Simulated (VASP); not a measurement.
# KF (Fmmm) in VASP: notebook

KF is run at these levels: PBE; tasks: single point.

Program: VASP 6.6.1. These are calculated values, not measurements. Logs are shortened: lines on timing, memory, paths and dates and some standing lists are left out, and cuts for length are marked.

### Step 1. The cell of the first run

Symmetry: Fmmm, No. 69, orthorhombic system. Conventional cell: a = 5.421 Å, b = 5.624 Å, c = 5.801 Å, α = 90.00°, β = 90.00°, γ = 90.00°. K (site symmetry mmm) has 6 F at 2.71 to 2.90 Å within 3.6 Å. Within 3.6 Å of F (site symmetry mmm) lie 6 K at 2.71 to 2.90 Å.

### Step 2. Single point, PBE (normal strain along x +0.0700, normal strain along z +0.0375)

INCAR reads:

```
PREC     = Accurate       # precision mode
ENCUT    = 520            # plane-wave cutoff, eV
EDIFF    = 1E-6           # SCF threshold, eV
ISMEAR   = 0              # smearing method
SIGMA    = 0.05           # smearing width, eV
LREAL    = F              # projectors in reciprocal space
LASPH    = T              # aspherical terms in the spheres
NELM     = 100            # most SCF steps
ALGO     = Normal         # electronic algorithm
ISIF     = 2              # what is computed and relaxed
LWAVE    = F              # write WAVECAR
LCHARG   = F              # write CHGCAR
GGA      = PE             # functional
NBANDS   = 15             # bands
```

KPOINTS reads:

```
Automatic mesh
0
Gamma
  8 8 8
```

POSCAR reads:

```
KF
1.0
    0.0000000000      2.7105354767      2.8121805571
    2.9002729601      0.0000000000      2.8121805571
    2.9002729601      2.7105354767      0.0000000000
K F
1 1
Direct
    0.0000000000      0.0000000000      0.0000000000
    0.5000000000      0.5000000000      0.5000000000
```

Potentials or basis: VASP PAW PBE potentials, release 64 (K_sv, F).

Run with:

```
cat potpaw_PBE.64/K_sv/POTCAR potpaw_PBE.64/F/POTCAR > POTCAR
mpirun -np 1 vasp_std > vasp.out
```

OUTCAR:

```text
PREC = Accurate
   ENCUT = 520
   EDIFF = 1E-6
   ISMEAR = 0
   LREAL = F
   LASPH = T
   NELM = 100
   ISIF = 2
   GGA = PE

 ion  position               nearest neighbor table
   1  0.000  0.000  0.000-   2 2.71   2 2.71   2 2.81   2 2.81
   2  0.500  0.500  0.500-   1 2.71   1 2.71   1 2.81   1 2.81

  LATTYP: Found a face centered orthorhombic cell.
 ALAT       =     5.4210709534
 B/A-ratio  =     1.0375000000
 C/A-ratio  =     1.0700000000

  Lattice vectors:

 A1 = (  -2.9002729601,   0.0000000000,  -2.8121805571)
 A2 = (  -2.9002729601,   2.7105354767,   0.0000000000)
 A3 = (   0.0000000000,   2.7105354767,  -2.8121805571)

Analysis of symmetry for initial positions (statically):
=====================================================================
 Subroutine PRICEL returns:
 Original cell was already a primitive cell.

 Routine SETGRP: Setting up the symmetry group for a
 face centered orthorhombic supercell.

 Subroutine GETGRP returns: Found  8 space group operations
 (whereof  8 operations were pure point group operations)
 out of a pool of  8 trial point group operations.

The static configuration has the point symmetry D_2h.

Analysis of symmetry for dynamics (positions and initial velocities):
=====================================================================
 Subroutine PRICEL returns:
 Original cell was already a primitive cell.

 Routine SETGRP: Setting up the symmetry group for a
 face centered orthorhombic supercell.

 Subroutine GETGRP returns: Found  8 space group operations
 (whereof  8 operations were pure point group operations)
 out of a pool of  8 trial point group operations.

The dynamic configuration has the point symmetry D_2h.

 Subroutine INISYM returns: Found  8 space group operations
 (whereof  8 operations are pure point group operations),
 and found     1 'primitive' translations

----------------------------------------------------------------------------------------

                                     Primitive cell

  volume of cell :      44.2147

  direct lattice vectors                    reciprocal lattice vectors
     0.000000000  2.710535477  2.812180557    -0.172397566  0.184465396  0.177797972
     2.900272960  0.000000000  2.812180557     0.172397566 -0.184465396  0.177797972
[... 91 lines left out ...]
   ISIF   =      2    stress and relaxation
   ISYM   =      2    0-nonsym 1-usesym 2-fastsym
   POTIM  = 0.5000    time-step for ionic-motion
   TEBEG  =    0.0;   TEEND  =   0.0 temperature during run
   PSTRESS=    0.0 pullay stress
   NELECT =      16.0000    total number of electrons
   NUPDOWN=      -1.0000    fix difference up-down
   EMIN   =  10.00;   EMAX   =-10.00  energy-range for DOS
   EFERMI =   0.00;   METHOD = LEGACY
   ISMEAR =     0;   SIGMA  =   0.05  broadening in eV -4-tet -1-fermi 0-gaus
   EFERMI_NEDOS =   21; number of points for ismear=-14 and -15
   IALGO  =     38    algorithm
   IMIX   =      4    mixing-type and parameters
     AMIX     =   0.40;   BMIX     =  1.00
     AMIX_MAG =   1.60;   BMIX_MAG =  1.00
  volume/ion in A,a.u.               =      22.11       149.19
  Fermi-wavevector in a.u.,A,eV,Ry     =   1.166610  2.204574 18.517248  1.360979
  Thomas-Fermi vector in A             =   2.303121
   LORBIT       =      0    0 simple, 1 ext, 2 COOP (PROOUT), +10 PAW based schemes
   GGA     = PE    functional components
   LHFCALC =     F    Hartree Fock is set to
   AEXX    =    0.0000 exact exchange contribution
   IVDW    =     0    specifies the selected vdW correction
   LEPSILON=     F    determine dielectric tensor
   LRPA    =     F    only Hartree local field effects (RPA)
 non-spin polarized calculation
 Gauss-broadening in eV      SIGMA  =   0.05
  energy-cutoff  :      520.00
  volume of cell :       44.21
 maximum number of plane-waves:      1211
 NGX is ok and might be reduce to    30

 number of electron      16.0000009 magnetization

 Free energy of the ion-electron system (eV)
  ---------------------------------------------------
  ext. energy  EPLUGINS =         0.00000000
  ---------------------------------------------------
  free energy    TOTEN  =        -8.26055542 eV

  energy without entropy =       -8.26055542  energy(sigma->0) =       -8.26055542

 E-fermi :  -2.9027     XC(G=0):  -7.7543

 val. band max:       -3.1197828200   @ k =   0.0000   0.0000   0.0000
 cond. band min:       2.2984995764   @ k =   0.0000   0.0000   0.0000
 fundamental gap:      5.4182823964
 Fermi energy:        -2.9027080464

 k-point     1 :       0.0000    0.0000    0.0000
  band No.  band energies     occupation
      1     -29.7159      2.00000
      2     -21.7323      2.00000
      3     -13.0704      2.00000
      4     -13.0487      2.00000
      5     -13.0337      2.00000
      6      -3.1696      2.00000
      7      -3.1529      2.00000
      8      -3.1198      2.00000
      9       2.2985      0.00000
     10       6.9558      0.00000
     11       7.1119      0.00000
     12       7.2842      0.00000
     13       8.3447      0.00000
     14       8.8644      0.00000
[... 401 lines left out ...]
      2     -21.7610      2.00000
      3     -13.2035      2.00000
      4     -13.1194      2.00000
      5     -13.0646      2.00000
      6      -3.6563      2.00000
      7      -3.3499      2.00000
      8      -3.3088      2.00000
      9       4.6209      0.00000
     10       6.0500      0.00000
     11       8.1207      0.00000
     12       8.2092      0.00000
     13       9.5464      0.00000
     14       9.6237      0.00000
     15      12.7770      0.00000

 [... further k-points ...]

------------------------ aborting loop because EDIFF is reached ----------------------------------------

  FORCE on cell =-STRESS in cart. coord.  units (eV):
  Direction    XX          YY          ZZ          XY          YZ          ZX
  --------------------------------------------------------------------------------------
  -------------------------------------------------------------------------------------
  Total       -0.8079637     -0.3638841     -0.6618538      0.0000000      0.0000000      0.0000000
  in kB      -29.2775853    -13.1857989    -23.9831080      0.0000000      0.0000000      0.0000000
  external PRESSURE =     -22.1488307 kB  Pullay stress =       0.0000000 kB

 VOLUME and BASIS-vectors are now :
 -----------------------------------------------------------------------------
  energy-cutoff  :      520.00
  volume of cell :       44.21
      direct lattice vectors                 reciprocal lattice vectors
     0.000000000  2.710535477  2.812180557    -0.172397566  0.184465396  0.177797972
     2.900272960  0.000000000  2.812180557     0.172397566 -0.184465396  0.177797972
     2.900272960  2.710535477  0.000000000     0.172397566  0.184465396 -0.177797972

 POSITION                                       TOTAL-FORCE (eV/Angst)
 -----------------------------------------------------------------------------------
      0.00000      0.00000      0.00000         0.000000      0.000000      0.000000
      2.90027      2.71054      2.81218        -0.000000     -0.000000      0.000000
 -----------------------------------------------------------------------------------
    total drift:                                0.000000      0.000000      0.000000

  FREE ENERGIE OF THE ION-ELECTRON SYSTEM (eV)
  ---------------------------------------------------
  free  energy   TOTEN  =        -8.2605554191 eV

  energy  without entropy=       -8.2605554191  energy(sigma->0) =       -8.26055542
```

OSZICAR:

```text
N       E                     dE             d eps       ncg     rms          rms(c)
DAV:   1     0.109233310989E+03    0.10923E+03   -0.80672E+03  2858   0.101E+03
DAV:   2    -0.474242997904E+01   -0.11398E+03   -0.10525E+03  3779   0.278E+02
DAV:   3    -0.944807839160E+01   -0.47056E+01   -0.46865E+01  3775   0.503E+01
DAV:   4    -0.958806696730E+01   -0.13999E+00   -0.13998E+00  3973   0.789E+00
DAV:   5    -0.958914529022E+01   -0.10783E-02   -0.10783E-02  3781   0.711E-01    0.624E+00
DAV:   6    -0.830391583208E+01    0.12852E+01   -0.38280E+00  3102   0.137E+01    0.342E+00
DAV:   7    -0.826556552812E+01    0.38350E-01   -0.69814E-02  3431   0.221E+00    0.189E+00
DAV:   8    -0.825781246872E+01    0.77531E-02   -0.60316E-02  3270   0.233E+00    0.207E-01
DAV:   9    -0.825970155292E+01   -0.18891E-02   -0.36818E-03  3473   0.501E-01    0.121E-01
DAV:  10    -0.826041283761E+01   -0.71128E-03   -0.51646E-04  2976   0.186E-01    0.688E-02
DAV:  11    -0.826055339010E+01   -0.14055E-03   -0.13199E-04  3074   0.929E-02    0.173E-02
DAV:  12    -0.826055468788E+01   -0.12978E-05   -0.10196E-05  3489   0.295E-02    0.344E-03
DAV:  13    -0.826055541913E+01   -0.73125E-06   -0.21102E-06  3108   0.122E-02
   1 F= -.82605554E+01 E0= -.82605554E+01  d E =-.451295E-12
```

It took 86 s on 1 thread of Intel Xeon Platinum 8259CL at 2.50GHz (Skylake/Cascade Lake), shared host; peak memory 0.2 GiB.

Results:

```
Free energy            : -8.2606 eV
Pressure               : -2.2 GPa
Band gap on the k mesh : 5.42 eV
```

Caveat: the cell differs from its parent crystal (normal strain along x +0.0700, normal strain along z +0.0375). A k mesh can miss the band edges.

### Step 3. Single point, PBE (normal strain along x +0.0525, normal strain along z +0.0750)

INCAR reads:

```
SYSTEM = KF
PREC     = Accurate       ! precision mode
ENCUT    = 520            ! plane-wave cutoff, eV
EDIFF    = 1E-7           ! SCF threshold, eV
ISMEAR   = 0              ! smearing method
SIGMA    = 0.05           ! smearing width, eV
LREAL    = .FALSE.        ! projectors in reciprocal space
LASPH    = .TRUE.         ! aspherical terms in the spheres
NELM     = 100            ! most SCF steps
ALGO     = Normal         ! electronic algorithm
ISIF     = 2              ! what is computed and relaxed
LWAVE    = .FALSE.        ! write WAVECAR
LCHARG   = .TRUE.         ! write CHGCAR
GGA      = PE             ! functional
LELF     = .TRUE.         ! ELF
LVHAR    = .TRUE.       
NBANDS   = 15             ! bands
```

KPOINTS reads:

```
Automatic mesh
0
G
  8 8 8
  0 0 0
```

POSCAR reads:

```
KF
1.0
    0.0000000000      2.7105354767      2.9138256375
    2.8528385892      0.0000000000      2.9138256375
    2.8528385892      2.7105354767      0.0000000000
K F
1 1
Direct
    0.0000000000      0.0000000000      0.0000000000
    0.5000000000      0.5000000000      0.5000000000
```

Potentials or basis: VASP PAW PBE potentials, release 64 (K_sv, F).

Run with:

```
cat potpaw_PBE.64/K_sv/POTCAR potpaw_PBE.64/F/POTCAR > POTCAR
mpirun -np 1 vasp_std > vasp.out
```

Run time: 1.8 min. Hardware: 1 thread of Intel Xeon Platinum 8259CL at 2.50GHz (Skylake/Cascade Lake), shared host; peak memory 0.2 GiB.

Results (log left out):

- Free energy: -8.2470 eV
- Pressure: -2.5 GPa
- Band gap on the k mesh: 5.33 eV

Stress tensor (GPa, compression positive):
```
-2.83  0.00  0.00
 0.00 -1.54  0.00
 0.00  0.00 -3.12
```

Levels at points of the mesh, in eV from the valence-band top:
```
           k point  band 4  band 5  band 6  band 7  band 8  band 9  band 10  band 11  band 12  band 13
(0.00, 0.00, 0.00)  -10.00   -9.98   -0.05   -0.04    0.00    5.33    10.03    10.14    10.37    11.36
(0.50, 0.00, 0.00)  -10.06   -9.99   -0.66   -0.28   -0.26    8.32     9.40    11.08    11.47    13.18
(0.50, 0.50, 0.00)  -10.10  -10.09   -0.33   -0.11   -0.07    8.10     9.35    10.23    12.71    13.01
(0.50, 0.00, 0.50)  -10.16  -10.15   -0.22   -0.14   -0.13    7.85     9.45    10.89    12.69    13.11
(0.00, 0.50, 0.50)  -10.12  -10.11   -0.31   -0.12   -0.07    8.04     9.35    10.42    12.68    12.93
```

Caveat: the cell differs from its parent crystal (normal strain along x +0.0525, normal strain along z +0.0750).

### Step 4. Single point, PBE (normal strain along x -0.0175, normal strain along z +0.1500)

INCAR reads:

```
SYSTEM = KF
ALGO = Normal
EDIFF = 1E-7
ENCUT = 520
GGA = PE
ISIF = 2
ISMEAR = 0
LASPH = .True.
LCHARG = .False.
LREAL = .False.
LWAVE = .False.
NBANDS = 15
NELM = 80
PREC = Accurate
SIGMA = 0.05
```

KPOINTS reads:

```
k-points
0
Gamma
  8 8 8
  0 0 0
```

POSCAR reads:

```
KF
1.0
    0.0000000000      2.7105354767      3.1171157982
    2.6631011059      0.0000000000      3.1171157982
    2.6631011059      2.7105354767      0.0000000000
K F
1 1
Direct
    0.0000000000      0.0000000000      0.0000000000
    0.5000000000      0.5000000000      0.5000000000
```

Run with:

```
cat potpaw_PBE.64/K_sv/POTCAR potpaw_PBE.64/F/POTCAR > POTCAR
mpirun -np 1 vasp_std > vasp.out
```

It took 74 s on 1 thread of Intel Xeon Platinum 8259CL at 2.50GHz (Skylake/Cascade Lake), shared host; peak memory 0.2 GiB.

The run converged. Its results:

```
Free energy            : -8.2219 eV
Pressure               : -1.7 GPa
Band gap on the k mesh : 5.30 eV
```

Stress tensor (GPa, compression positive):
```
-0.52  0.00  0.00
 0.00 -1.25  0.00
 0.00  0.00 -3.20
```

Levels at points of the mesh, in eV from the valence-band top:
```csv
k point,band 5,band 6,band 7,band 8,band 9,band 10,band 11,band 12
"(0.00, 0.00, 0.00)",-9.90,-0.09,-0.02,0.00,5.30,9.78,10.49,10.56
"(0.50, 0.00, 0.00)",-9.88,-0.70,-0.32,-0.29,8.28,9.38,11.04,11.77
"(0.50, 0.50, 0.00)",-9.98,-0.40,-0.07,-0.05,8.33,9.43,9.62,12.88
"(0.50, 0.00, 0.50)",-10.09,-0.24,-0.16,-0.08,7.97,9.44,10.88,12.56
"(0.00, 0.50, 0.50)",-10.10,-0.20,-0.17,-0.11,7.88,9.50,11.05,12.61
```

Caveat: the cell differs from its parent crystal (normal strain along x -0.0175, normal strain along z +0.1500). A k mesh can miss the band edges.

### Step 5. Single point, PBE (normal strain along x +0.0175, normal strain along z +0.1125)

INCAR reads:

```
SYSTEM = KF
PREC = Accurate
ENCUT = 520
EDIFF = 1E-6
ISMEAR = 0
SIGMA = 0.05
LREAL = .FALSE.
LASPH = .TRUE.
NELM = 60
ALGO = Normal
ISIF = 2
LWAVE = .FALSE.
LCHARG = .FALSE.
GGA = PE
NBANDS = 15
```

KPOINTS reads:

```
Automatic mesh
0
G
  8 8 8
  0 0 0
```

POSCAR reads:

```
KF
1.0
    0.0000000000      2.7105354767      3.0154707178
    2.7579698475      0.0000000000      3.0154707178
    2.7579698475      2.7105354767      0.0000000000
K F
1 1
Direct
    0.0000000000      0.0000000000      0.0000000000
    0.5000000000      0.5000000000      0.5000000000
```

Run with:

```
cat potpaw_PBE.64/K_sv/POTCAR potpaw_PBE.64/F/POTCAR > POTCAR
mpirun -np 1 vasp_std > vasp.out
```

It took 1.7 min on 1 thread of Intel Xeon Platinum 8259CL at 2.50GHz (Skylake/Cascade Lake), shared host; peak memory 0.2 GiB.

It converged, with:

```yaml
Free_energy: -8.2394 eV
Pressure: -2.3 GPa
Band_gap_on_the_k_mesh: 5.32 eV
```

Stress tensor (GPa, compression positive):
```
-2.02  0.00  0.00
 0.00 -1.46  0.00
 0.00  0.00 -3.30
```

Levels at points of the mesh, in eV from the valence-band top:
```csv
k point,band 5,band 6,band 7,band 8,band 9,band 10,band 11,band 12
"(0.00, 0.00, 0.00)",-9.95,-0.06,-0.02,0.00,5.32,9.89,10.34,10.41
"(0.50, 0.00, 0.00)",-9.95,-0.67,-0.29,-0.26,8.31,9.39,11.06,11.58
"(0.50, 0.50, 0.00)",-10.04,-0.36,-0.07,-0.06,8.21,9.37,9.92,12.79
"(0.50, 0.00, 0.50)",-10.13,-0.22,-0.14,-0.11,7.89,9.45,10.89,12.66
"(0.00, 0.50, 0.50)",-10.11,-0.25,-0.14,-0.08,7.96,9.41,10.73,12.65
```

Caveat: the cell differs from its parent crystal (normal strain along x +0.0175, normal strain along z +0.1125).

### Step 6. Single point, PBE (normal strain along x +0.0700, normal strain along z +0.0750)

INCAR reads:

```
PREC     = Accurate       # precision mode
ENCUT    = 520            # plane-wave cutoff, eV
EDIFF    = 1E-6           # SCF threshold, eV
ISMEAR   = 0              # smearing method
SIGMA    = 0.05           # smearing width, eV
LREAL    = False          # projectors in reciprocal space
LASPH    = True           # aspherical terms in the spheres
NELM     = 100            # most SCF steps
ALGO     = Normal         # electronic algorithm
ISIF     = 2              # what is computed and relaxed
LWAVE    = False          # write WAVECAR
LCHARG   = False          # write CHGCAR
GGA      = PE             # functional
NBANDS   = 15             # bands
```

KPOINTS reads:

```
regular mesh
0
Gamma
  8 8 8
```

POSCAR reads:

```
KF
1.0
    0.0000000000      2.7105354767      2.9138256375
    2.9002729601      0.0000000000      2.9138256375
    2.9002729601      2.7105354767      0.0000000000
K F
1 1
Direct
    0.0000000000      0.0000000000      0.0000000000
    0.5000000000      0.5000000000      0.5000000000
```

Potentials or basis: VASP PAW PBE potentials, release 64 (K_sv, F).

Run with:

```
cat potpaw_PBE.64/K_sv/POTCAR potpaw_PBE.64/F/POTCAR > POTCAR
mpirun -np 1 vasp_std > vasp.out
```

Wall time 92 s (1 thread of Intel Xeon Platinum 8259CL at 2.50GHz (Skylake/Cascade Lake), shared host); peak memory 0.21 GiB.

It converged, with:

```
Free energy            : -8.2337 eV
Pressure               : -2.7 GPa
Band gap on the k mesh : 5.26 eV
```

Stress tensor (GPa, compression positive):
```
-3.18  0.00  0.00
 0.00 -1.72  0.00
 0.00  0.00 -3.23
```

Levels at points of the mesh, in eV from the valence-band top:
| k point | band 5 | band 6 | band 7 | band 8 | band 9 | band 10 | band 11 | band 12 |
| --- | --- | --- | --- | --- | --- | --- | --- | --- |
| (0.00, 0.00, 0.00) | -10.04 | -0.05 | -0.05 | 0.00 | 5.26 | 10.01 | 10.04 | 10.34 |
| (0.50, 0.00, 0.00) | -10.04 | -0.65 | -0.27 | -0.26 | 8.25 | 9.29 | 10.99 | 11.41 |
| (0.50, 0.50, 0.00) | -10.15 | -0.33 | -0.12 | -0.07 | 8.06 | 9.26 | 10.16 | 12.61 |
| (0.50, 0.00, 0.50) | -10.21 | -0.22 | -0.14 | -0.14 | 7.80 | 9.38 | 10.82 | 12.60 |
| (0.00, 0.50, 0.50) | -10.16 | -0.32 | -0.12 | -0.07 | 8.05 | 9.26 | 10.20 | 12.60 |

Caveat: the cell differs from its parent crystal (normal strain along x +0.0700, normal strain along z +0.0750).

### Step 7. Overview

| cell | gap on the mesh (eV) | pressure (GPa) |
| --- | --- | --- |
| a = 3.906, b = 4.040, c = 3.970 Å, angles 58.4, 61.7, 59.9°, 2 atoms | 5.42 | -2.2 |
| a = 3.980, b = 4.078, c = 3.935 Å, angles 59.5, 62.0, 58.5°, 2 atoms | 5.33 | -2.5 |
| a = 4.131, b = 4.100, c = 3.800 Å, angles 62.9, 62.1, 55.0°, 2 atoms | 5.30 | -1.7 |
| a = 4.055, b = 4.086, c = 3.867 Å, angles 61.2, 62.1, 56.7°, 2 atoms | 5.32 | -2.3 |
| a = 3.980, b = 4.111, c = 3.970 Å, angles 59.0, 62.3, 58.7°, 2 atoms | 5.26 | -2.7 |

Alike in all rows: task single point; level PBE; potentials or basis VASP PAW PBE potentials, release 64 (K_sv, F); no spin polarisation; k mesh 8 × 8 × 8; cutoff (eV) 520; smearing gaussian 0.05 eV.

Absolute energies hang on the potentials; compare differences alone.
